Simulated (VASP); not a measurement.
Set up this calculation in VASP 6.6.1, as the native input.

```
Task                   : relaxation of cell and atoms
Functional             : PBE
Potentials or basis    : VASP PAW PBE potentials, release 64 (Bi_d)
Cutoff                 : 500 eV
k mesh                 : 18 × 18 × 10
Occupations            : gaussian, width 0.1 eV
Spin                   : no spin polarisation
Dipole correction      : no
Further INCAR settings : ALGO = Normal; EDIFF = 1e-07; IBRION = 2; EDIFFG = -0.01; NSW = 100; ISIF = 3
```

The structure of Bi lies in POSCAR:

```
Bi
1.0
    3.2383762460      0.0000000000      0.0000000000
    0.0000000000      3.2216433200      0.0000000000
   -0.0804548793      0.0000000000      6.4438887882
Bi
2
Direct
    0.4557527500      0.0000000000      0.2504221100
    0.5442472500      0.0000000000      0.7495778900
```

The input as run:

INCAR

```
SYSTEM = Bi
  ALGO = Normal
  EDIFF = 1E-7
  EDIFFG = -0.01
  ENCUT = 500
  GGA = PE
  GGA_COMPAT = .False.
  IBRION = 2
  ISIF = 3
  ISMEAR = 0
  KPAR = 4
  LASPH = .True.
  LCHARG = .False.
  LREAL = .False.
  LWAVE = .False.
  NELM = 120
  NELMIN = 4
  NSW = 100
  PREC = Accurate
  SIGMA = 0.1
```

KPOINTS

```
k-points
0
Gamma
  18 18 10
  0 0 0
```

Potentials or basis: VASP PAW PBE potentials, release 64 (Bi_d).

Launch:

```console
$ cat potpaw_PBE.64/Bi_d/POTCAR > POTCAR
$ mpirun -np 4 vasp_std > vasp.out
```

It gave:

The relaxed volume is 35.05 Å³/atom. The relaxed cell is a = 3.276 Å, b = 3.273 Å, c = 6.538 Å, α = 90.00°, β = 90.22°, γ = 90.00° and the space group after relaxing (to 0.1 Å) is Pmma (No. 51). The energy gained by relaxing is 9.6 meV/atom. The ionic steps are 8 and the pressure after relaxing is 0.0 GPa. The largest force after relaxing is 0.003 eV/Å and the band gap on the k mesh is zero (bands 15 and 16 overlap by 6.12 eV).

Caveat: spin-orbit coupling is left out, which moves the levels of the heavy elements.

Run time: 28 min on 4 MPI ranks on Oxide Virtual Turin-like Processor, on a shared host, peak memory 0.87 GiB a rank.
